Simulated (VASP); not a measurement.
# CrCoC6N6 (Fm-3m) in VASP: a series of runs

CrCoC6N6 is run at these levels: PBE; tasks: relaxation of cell and atoms.

Everything below comes from runs of VASP 6.6.1. Logs are shortened: lines on timing, memory, paths and dates and some standing lists are left out, and cuts for length are marked.

### Step 1. The cell of the first run

Symmetry: Fm-3m, No. 225, cubic system. The conventional cell has a = 10.137 Å, b = 10.137 Å, c = 10.137 Å, α = 90.00°, β = 90.00°, γ = 90.00°. Cr (site symmetry m-3m) has 6 C at 2.03 Å within 2.7 Å. Co (site symmetry m-3m) has 6 N at 1.87 Å within 2.5 Å. C (site symmetry 4mm) has 1 N at 1.16 Å within 1.6 Å. N (site symmetry 4mm) has 1 C at 1.16 Å within 1.6 Å.

### Step 2. Relaxation of cell and atoms, PBE, collinear spin, ferromagnetic start

File INCAR:

```
PREC = Accurate
ENCUT = 600
EDIFF = 1E-7
ISMEAR = 0
SIGMA = 0.02
LREAL = F
LASPH = T
NELM = 200
ALGO = Normal
ISIF = 3
LWAVE = F
LCHARG = F
ISPIN = 2
MAGMOM = 2.33 0 0 0 0 0 0 0 0 0 0 0 0 0
LORBIT = 11
LMAXMIX = 4
GGA = PE
IBRION = 2
NSW = 100
EDIFFG = -0.01
GGA_COMPAT = F
NELMIN = 4
KPAR = 4
```

File KPOINTS:

```
regular mesh
0
Gamma
  6 6 6
```

File POSCAR:

```
CrCoC6N6
1.0
    0.0000000000      5.0683112192      5.0683112192
    5.0683112192      0.0000000000      5.0683112192
    5.0683112192      5.0683112192      0.0000000000
Cr Co C N
1 1 6 6
Direct
    0.0000000000      0.0000000000      0.0000000000
    0.5000000000      0.5000000000      0.5000000000
    0.7992758533      0.2007241467      0.2007241467
    0.2007241467      0.7992758533      0.2007241467
    0.2007241467      0.2007241467      0.7992758533
    0.2007241467      0.7992758533      0.7992758533
    0.7992758533      0.2007241467      0.7992758533
    0.7992758533      0.7992758533      0.2007241467
    0.6844800363      0.3155199637      0.3155199637
    0.3155199637      0.6844800363      0.3155199637
    0.3155199637      0.3155199637      0.6844800363
    0.3155199637      0.6844800363      0.6844800363
    0.6844800363      0.3155199637      0.6844800363
    0.6844800363      0.6844800363      0.3155199637
```

Potentials or basis: VASP PAW PBE potentials, release 64 (Cr_pv, Co, C, N).

Command:

```bash
$ cat potpaw_PBE.64/Cr_pv/POTCAR potpaw_PBE.64/Co/POTCAR potpaw_PBE.64/C/POTCAR potpaw_PBE.64/N/POTCAR > POTCAR
$ mpirun -np 4 vasp_std > vasp.out
```

OUTCAR:

```text
PREC = Accurate
   ENCUT = 600
   EDIFF = 1E-7
   ISMEAR = 0
   LREAL = F
   LASPH = T
   NELM = 200
   ISIF = 3
   ISPIN = 2
   LORBIT = 11
   GGA = PE
   IBRION = 2
   NSW = 100
   EDIFFG = -0.01
   NELMIN = 4

 ion  position               nearest neighbor table
   1  0.000  0.000  0.000-   3 2.03   4 2.03   5 2.03   6 2.03   7 2.03   8 2.03
   2  0.500  0.500  0.500-   9 1.87  10 1.87  11 1.87  12 1.87  13 1.87  14 1.87
   3  0.799  0.201  0.201-   9 1.16   1 2.03
   4  0.201  0.799  0.201-  10 1.16   1 2.03
   5  0.201  0.201  0.799-  11 1.16   1 2.03
   6  0.201  0.799  0.799-  12 1.16   1 2.03
   7  0.799  0.201  0.799-  13 1.16   1 2.03
   8  0.799  0.799  0.201-  14 1.16   1 2.03
   9  0.684  0.316  0.316-   3 1.16   2 1.87
  10  0.316  0.684  0.316-   4 1.16   2 1.87
  11  0.316  0.316  0.684-   5 1.16   2 1.87
  12  0.316  0.684  0.684-   6 1.16   2 1.87
  13  0.684  0.316  0.684-   7 1.16   2 1.87
  14  0.684  0.684  0.316-   8 1.16   2 1.87

  LATTYP: Found a face centered cubic cell.
 ALAT       =    10.1366224384

  Lattice vectors:

 A1 = (   0.0000000000,   5.0683112192,   5.0683112192)
 A2 = (   5.0683112192,   0.0000000000,   5.0683112192)
 A3 = (   5.0683112192,   5.0683112192,   0.0000000000)

Analysis of symmetry for initial positions (statically):
=====================================================================
 Subroutine PRICEL returns:
 Original cell was already a primitive cell.

 Routine SETGRP: Setting up the symmetry group for a
 face centered cubic supercell.

 Subroutine GETGRP returns: Found 48 space group operations
 (whereof 48 operations were pure point group operations)
 out of a pool of 48 trial point group operations.

The static configuration has the point symmetry O_h .

Analysis of symmetry for dynamics (positions and initial velocities):
=====================================================================
 Subroutine PRICEL returns:
 Original cell was already a primitive cell.

 Routine SETGRP: Setting up the symmetry group for a
 face centered cubic supercell.

 Subroutine GETGRP returns: Found 48 space group operations
 (whereof 48 operations were pure point group operations)
 out of a pool of 48 trial point group operations.

The dynamic configuration has the point symmetry O_h .

Analysis of structural, dynamic, and magnetic symmetry:
=====================================================================
 Subroutine PRICEL returns:
 Original cell was already a primitive cell.

 Routine SETGRP: Setting up the symmetry group for a
 face centered cubic supercell.

 Subroutine GETGRP returns: Found 48 space group operations
 (whereof 48 operations were pure point group operations)
 out of a pool of 48 trial point group operations.

The overall configuration has the point symmetry O_h .

 Subroutine INISYM returns: Found 48 space group operations
 (whereof 48 operations are pure point group operations),
 and found     1 'primitive' translations

----------------------------------------------------------------------------------------

                                     Primitive cell

  volume of cell :     260.3873

  direct lattice vectors                    reciprocal lattice vectors
     0.000000000  5.068311219  5.068311219    -0.098652190  0.098652190  0.098652190
     5.068311219  0.000000000  5.068311219     0.098652190 -0.098652190  0.098652190
     5.068311219  5.068311219  0.000000000     0.098652190  0.098652190 -0.098652190

  length of vectors
     7.167674465  7.167674465  7.167674465     0.170870605  0.170870605  0.170870605

  position of ions in fractional coordinates (direct lattice)
     0.000000000  0.000000000  0.000000000
     0.500000000  0.500000000  0.500000000
     0.799275853  0.200724147  0.200724147
     0.200724147  0.799275853  0.200724147
     0.200724147  0.200724147  0.799275853
     0.200724147  0.799275853  0.799275853
     0.799275853  0.200724147  0.799275853
     0.799275853  0.799275853  0.200724147
     0.684480036  0.315519964  0.315519964
     0.315519964  0.684480036  0.315519964
     0.315519964  0.315519964  0.684480036
     0.315519964  0.684480036  0.684480036
     0.684480036  0.315519964  0.684480036
     0.684480036  0.684480036  0.315519964

  ion indices of the primitive-cell ions
   primitive index   ion index
                 1           1
                 2           2
                 3           3
                 4           4
                 5           5
                 6           6
                 7           7
                 8           8
                 9           9
                10          10
                11          11
                12          12
                13          13
                14          14

----------------------------------------------------------------------------------------

 KPOINTS: regular mesh

Automatic generation of k-mesh.
 Grid dimensions read from file:
 generate k-points for:    6    6    6

[... 61 lines left out ...]
   EFERMI =   0.00;   METHOD = LEGACY
   ISMEAR =     0;   SIGMA  =   0.02  broadening in eV -4-tet -1-fermi 0-gaus
   EFERMI_NEDOS =   21; number of points for ismear=-14 and -15
   IALGO  =     38    algorithm
   IMIX   =      4    mixing-type and parameters
     AMIX     =   0.40;   BMIX     =  1.00
     AMIX_MAG =   1.60;   BMIX_MAG =  1.00
  volume/ion in A,a.u.               =      18.60       125.51
  Fermi-wavevector in a.u.,A,eV,Ry     =   1.081157  2.043090 15.903848  1.168900
  Thomas-Fermi vector in A             =   2.217166
   LORBIT       =     11    0 simple, 1 ext, 2 COOP (PROOUT), +10 PAW based schemes
   GGA     = PE    functional components
   LHFCALC =     F    Hartree Fock is set to
   AEXX    =    0.0000 exact exchange contribution
   IVDW    =     0    specifies the selected vdW correction
   LEPSILON=     F    determine dielectric tensor
   LRPA    =     F    only Hartree local field effects (RPA)
 conjugate gradient relaxation of ions
 spin polarized calculation
 Gauss-broadening in eV      SIGMA  =   0.02
  energy-cutoff  :      600.00
  volume of cell :      260.39
 maximum number of plane-waves:      8712
 NGX is ok and might be reduce to    60
   NGX = 29   NGY = 29   NGZ = 29

--------------------------------------- Ionic step        1  -------------------------------------------

 number of electron      74.9999998 magnetization       3.0001320

 Free energy of the ion-electron system (eV)
  ---------------------------------------------------
  ext. energy  EPLUGINS =         0.00000000
  ---------------------------------------------------
  free energy    TOTEN  =      -117.15556553 eV

  energy without entropy =     -117.15556553  energy(sigma->0) =     -117.15556553

------------------------ aborting loop because EDIFF is reached ----------------------------------------

  FORCE on cell =-STRESS in cart. coord.  units (eV):
  Direction    XX          YY          ZZ          XY          YZ          ZX
  --------------------------------------------------------------------------------------
  -------------------------------------------------------------------------------------
  Total        0.8590079      0.8590079      0.8590079     -0.0000000     -0.0000000      0.0000000
  in kB        5.2855225      5.2855225      5.2855225     -0.0000000     -0.0000000      0.0000000
  external PRESSURE =       5.2855225 kB  Pullay stress =       0.0000000 kB
[... 273 lines left out ...]
  energy  without entropy=     -117.1593948049  energy(sigma->0) =     -117.15939480

--------------------------------------- Ionic step        7  -------------------------------------------

 number of electron      74.9999999 magnetization       2.9999999

 Free energy of the ion-electron system (eV)
  ---------------------------------------------------
  ext. energy  EPLUGINS =         0.00000000
  ---------------------------------------------------
  free energy    TOTEN  =      -117.15940459 eV

  energy without entropy =     -117.15940459  energy(sigma->0) =     -117.15940459

 E-fermi :  -1.6680     XC(G=0):  -7.1452

 val. band max:       -1.8465663341   @ k =   0.0000   0.0000   0.0000
 cond. band min:       0.0087293154   @ k =   0.5000   0.5000   0.0000
 fundamental gap:      1.8552956495
 Fermi energy:        -1.6680246228

 spin component 1

 k-point     1 :       0.0000    0.0000    0.0000
  band No.  band energies     occupation
      1     -45.0582      1.00000
      2     -45.0582      1.00000
      3     -45.0582      1.00000
      4     -19.0313      1.00000
      5     -18.6251      1.00000
      6     -18.6251      1.00000
[... 773 lines left out ...]
     45       3.3873      0.00000
     46       3.8594      0.00000
 Fermi energy:        -1.6680246228

 spin component 2

 k-point     1 :       0.0000    0.0000    0.0000
  band No.  band energies     occupation
      1     -42.5038      1.00000
      2     -42.5038      1.00000
      3     -42.5037      1.00000
      4     -18.9592      1.00000
      5     -18.5581      1.00000
      6     -18.5581      1.00000
[... 814 lines left out ...]
  FREE ENERGIE OF THE ION-ELECTRON SYSTEM (eV)
  ---------------------------------------------------
  free  energy   TOTEN  =      -117.1594045901 eV

  energy  without entropy=     -117.1594045901  energy(sigma->0) =     -117.15940459

 reached required accuracy - stopping structural energy minimisation

 total charge

# of ion       s       p       d       tot
------------------------------------------
    1        0.355   6.491   4.056  10.903
    2        0.480   0.869   7.272   8.621
    3        0.956   1.623   0.000   2.579
    4        0.956   1.623   0.000   2.579
    5        0.956   1.623   0.000   2.579
    6        0.956   1.623   0.000   2.579
    7        0.956   1.623   0.000   2.579
    8        0.956   1.623   0.000   2.579
    9        1.291   2.602   0.000   3.893
   10        1.291   2.602   0.000   3.893
   11        1.291   2.602   0.000   3.893
   12        1.291   2.602   0.000   3.893
   13        1.291   2.602   0.000   3.893
   14        1.291   2.602   0.000   3.893
--------------------------------------------------
tot         14.316  32.713  11.328  58.357

 magnetization (x)

# of ion       s       p       d       tot
------------------------------------------
    1        0.019   0.037   2.481   2.537
    2       -0.002  -0.005   0.052   0.045
    3       -0.013  -0.035   0.000  -0.047
    4       -0.013  -0.035   0.000  -0.047
    5       -0.013  -0.035   0.000  -0.047
    6       -0.013  -0.035   0.000  -0.047
    7       -0.013  -0.035   0.000  -0.047
    8       -0.013  -0.035   0.000  -0.047
    9        0.002   0.068   0.000   0.069
   10        0.002   0.068   0.000   0.069
   11        0.002   0.068   0.000   0.069
   12        0.002   0.068   0.000   0.069
   13        0.002   0.068   0.000   0.069
   14        0.002   0.068   0.000   0.069
--------------------------------------------------
tot         -0.047   0.231   2.532   2.716
```

Wall time 29 min (4 MPI ranks of Intel Xeon Platinum 8375C at 2.90GHz (Ice Lake), shared host); peak memory 0.97 GiB.

Results:

```yaml
Free_energy: -117.1594 eV
Relaxed_volume: 18.63 Å³/atom
Relaxed_cell: a = 7.172 Å, b = 7.172 Å, c = 7.172 Å, α = 60.00°, β = 60.00°, γ = 60.00°
Space_group_after_relaxing_to_0.1_Å: Fm-3m (No. 225)
Energy_gained_by_relaxing: 0.3 meV/atom
Ionic_steps: 7
Pressure_after_relaxing: 0.0 GPa
Largest_force_after_relaxing: 0.009 eV/Å
Band_gap_on_the_k_mesh: 1.86 eV
Net_moment: 3.00 μB per cell
Site_moments: Cr +2.54; Co +0.04; C -0.05; N +0.07 μB
Valence_electrons_inside_the_program's_atomic_spheres: Cr 10.90; Co 8.62; C 2.58; N 3.89
```

Forces on the atoms (eV/Å):
```
Cr   0.000  0.000  0.000
Co   0.000  0.000  0.000
C   -0.002  0.000  0.000
C    0.000 -0.002  0.000
C    0.000  0.000 -0.002
C    0.002  0.000  0.000
C    0.000  0.002  0.000
C    0.000  0.000  0.002
N    0.009  0.000  0.000
N    0.000  0.009  0.000
N    0.000  0.000  0.009
N   -0.009  0.000  0.000
N    0.000 -0.009  0.000
N    0.000  0.000 -0.009
```

Step by step:
```
step  energy change (eV)  largest force (eV/Å)  pressure (GPa)  volume (Å³)
   1              0.0000                0.3995            0.53       260.39
   2              0.4357                3.8932           -4.80       262.71
   3             -0.0038                0.0238            0.03       260.58
   4             -0.0038                0.0136            0.05       260.57
   5             -0.0038                0.0127            0.06       260.57
   6             -0.0038                0.0103            0.02       260.74
   7             -0.0038                0.0088           -0.01       260.84
```

Final structure:
```
CELL_PARAMETERS angstrom
0.00000 5.07124 5.07124
5.07124 0.00000 5.07124
5.07124 5.07124 0.00000
ATOMIC_POSITIONS crystal
Cr 0.00000 0.00000 0.00000
Co 0.50000 0.50000 0.50000
C 0.79934 0.20066 0.20066
C 0.20066 0.79934 0.20066
C 0.20066 0.20066 0.79934
C 0.20066 0.79934 0.79934
C 0.79934 0.20066 0.79934
C 0.79934 0.79934 0.20066
N 0.68429 0.31571 0.31571
N 0.31571 0.68429 0.31571
N 0.31571 0.31571 0.68429
N 0.31571 0.68429 0.68429
N 0.68429 0.31571 0.68429
N 0.68429 0.68429 0.31571
```

Levels at points of the mesh, in eV from the valence-band top:
Spin up:
```
           k point  band 37  band 38  band 39  band 40  band 41  band 42
(0.00, 0.00, 0.00)     0.00     0.00     0.00     1.86     1.86     4.48
(0.50, 0.00, 0.00)    -0.29    -0.26    -0.25     2.12     2.12     4.28
(0.50, 0.50, 0.00)    -0.06    -0.06     0.00     1.86     2.01     4.24
```
Spin down:
| k point | band 32 | band 33 | band 34 | band 35 | band 36 | band 37 | band 38 | band 39 | band 40 | band 41 |
| --- | --- | --- | --- | --- | --- | --- | --- | --- | --- | --- |
| (0.00, 0.00, 0.00) | -1.80 | -1.80 | -1.20 | -1.20 | -1.20 | 1.94 | 1.94 | 1.94 | 2.00 | 2.00 |
| (0.50, 0.00, 0.00) | -1.82 | -1.82 | -0.78 | -0.78 | -0.74 | 1.86 | 1.94 | 1.94 | 2.18 | 2.18 |
| (0.50, 0.50, 0.00) | -1.80 | -1.59 | -1.21 | -0.66 | -0.66 | 1.95 | 2.00 | 2.08 | 2.18 | 2.18 |

A k mesh can miss the band edges.

### Step 3. Relaxation of cell and atoms, PBE, collinear spin, ferromagnetic start

This run uses another cell than the first one, of 19.12 Å³/atom.

File INCAR:

```
SYSTEM = CrCoC6N6
ALGO = Normal
EDIFF = 1E-7
EDIFFG = -0.04
ENCUT = 600
GGA = PE
GGA_COMPAT = .False.
IBRION = 2
ISIF = 3
ISMEAR = 0
ISPIN = 2
KPAR = 4
LASPH = .True.
LCHARG = .False.
LMAXMIX = 4
LORBIT = 11
LREAL = .False.
LWAVE = .False.
MAGMOM = 3 3 0 0 0 0 0 0 0 0 0 0 0 0
NELM = 200
NELMIN = 4
NSW = 90
PREC = Accurate
SIGMA = 0.1
```

File KPOINTS:

```
k-points
0
Gamma
  4 4 4
  0 0 0
```

File POSCAR:

```
CrCoC6N6
1.0
    0.0000000000      5.1155000000      5.1155000000
    5.1155000000      0.0000000000      5.1155000000
    5.1155000000      5.1155000000      0.0000000000
Cr Co C N
1 1 6 6
Direct
    0.0000000000      0.0000000000      0.0000000000
    0.5000000000      0.5000000000      0.5000000000
    0.8105757000      0.1894243000      0.1894243000
    0.1894243000      0.8105757000      0.1894243000
    0.1894243000      0.1894243000      0.8105757000
    0.1894243000      0.8105757000      0.8105757000
    0.8105757000      0.1894243000      0.8105757000
    0.8105757000      0.8105757000      0.1894243000
    0.6962173800      0.3037826200      0.3037826200
    0.3037826200      0.6962173800      0.3037826200
    0.3037826200      0.3037826200      0.6962173800
    0.3037826200      0.6962173800      0.6962173800
    0.6962173800      0.3037826200      0.6962173800
    0.6962173800      0.6962173800      0.3037826200
```

Potentials or basis: VASP PAW PBE potentials, release 64 (Cr_pv, Co, C, N).

Command:

```bash
$ cat potpaw_PBE.64/Cr_pv/POTCAR potpaw_PBE.64/Co/POTCAR potpaw_PBE.64/C/POTCAR potpaw_PBE.64/N/POTCAR > POTCAR
$ mpirun -np 4 vasp_std > vasp.out
```

Run time: 17 min. Hardware: 4 MPI ranks of Oxide Virtual Turin-like, shared host; peak memory 0.87 GiB.

Results (log left out):

| Property | Result |
| --- | --- |
| Free energy | -117.1666 eV |
| Relaxed volume | 18.68 Å³/atom |
| Relaxed cell | a = 7.178 Å, b = 7.178 Å, c = 7.178 Å, α = 60.00°, β = 60.00°, γ = 60.00° |
| Space group after relaxing (to 0.1 Å) | Fm-3m (No. 225) |
| Energy gained by relaxing | 79.2 meV/atom |
| Ionic steps | 6 |
| Pressure after relaxing | -0.2 GPa |
| Largest force after relaxing | 0.021 eV/Å |
| Band gap on the k mesh | 1.85 eV |
| Net moment | 3.00 μB per cell |
| Site moments | Cr +2.54; Co +0.04; C -0.05; N +0.07 μB |
| Valence electrons inside the program's atomic spheres | Cr 10.89; Co 8.62; C 2.58; N 3.89 |

Forces on the atoms (eV/Å):
```
Cr   0.000  0.000  0.000
Co   0.000  0.000  0.000
C    0.001  0.000  0.000
C    0.000  0.001  0.000
C    0.000  0.000  0.001
C   -0.001  0.000  0.000
C    0.000 -0.001  0.000
C    0.000  0.000 -0.001
N   -0.021  0.000  0.000
N    0.000 -0.021  0.000
N    0.000  0.000 -0.021
N    0.021  0.000  0.000
N    0.000  0.021  0.000
N    0.000  0.000  0.021
```

Step by step:
```tsv
step	energy change (eV)	largest force (eV/Å)	pressure (GPa)	volume (Å³)
1	0.0000	1.4652	-0.82	267.73
2	-0.9048	1.0702	-0.51	263.96
3	-1.1001	0.6170	0.60	261.20
4	-1.1011	0.5889	0.49	261.39
5	0.0756	6.2915	-7.05	263.21
6	-1.1091	0.0206	-0.19	261.52
```

Final structure:
```
Cr Co C N
1.0
     0.00000    5.07565    5.07565
     5.07565    0.00000    5.07565
     5.07565    5.07565    0.00000
Cr Co C N
1 1 6 6
Direct
  0.00000 0.00000 0.00000
  0.50000 0.50000 0.50000
  0.79918 0.20082 0.20082
  0.20082 0.79918 0.20082
  0.20082 0.20082 0.79918
  0.20082 0.79918 0.79918
  0.79918 0.20082 0.79918
  0.79918 0.79918 0.20082
  0.68420 0.31580 0.31580
  0.31580 0.68420 0.31580
  0.31580 0.31580 0.68420
  0.31580 0.68420 0.68420
  0.68420 0.31580 0.68420
  0.68420 0.68420 0.31580
```

Levels at points of the mesh, in eV from the valence-band top:
Spin up:
```csv
k point,band 37,band 38,band 39,band 40,band 41,band 42
"(0.00, 0.00, 0.00)",0.00,0.00,0.00,1.86,1.86,4.46
"(0.50, 0.00, 0.00)",-0.29,-0.25,-0.25,2.12,2.12,4.26
"(0.50, 0.50, 0.00)",-0.06,-0.06,0.00,1.85,2.01,4.21
```
Spin down:
```csv
k point,band 34,band 35,band 36,band 37,band 38,band 39
"(0.00, 0.00, 0.00)",-1.19,-1.19,-1.19,1.95,1.95,1.95
"(0.50, 0.00, 0.00)",-0.78,-0.78,-0.73,1.87,1.95,1.95
"(0.50, 0.50, 0.00)",-1.20,-0.66,-0.66,1.96,2.00,2.08
```
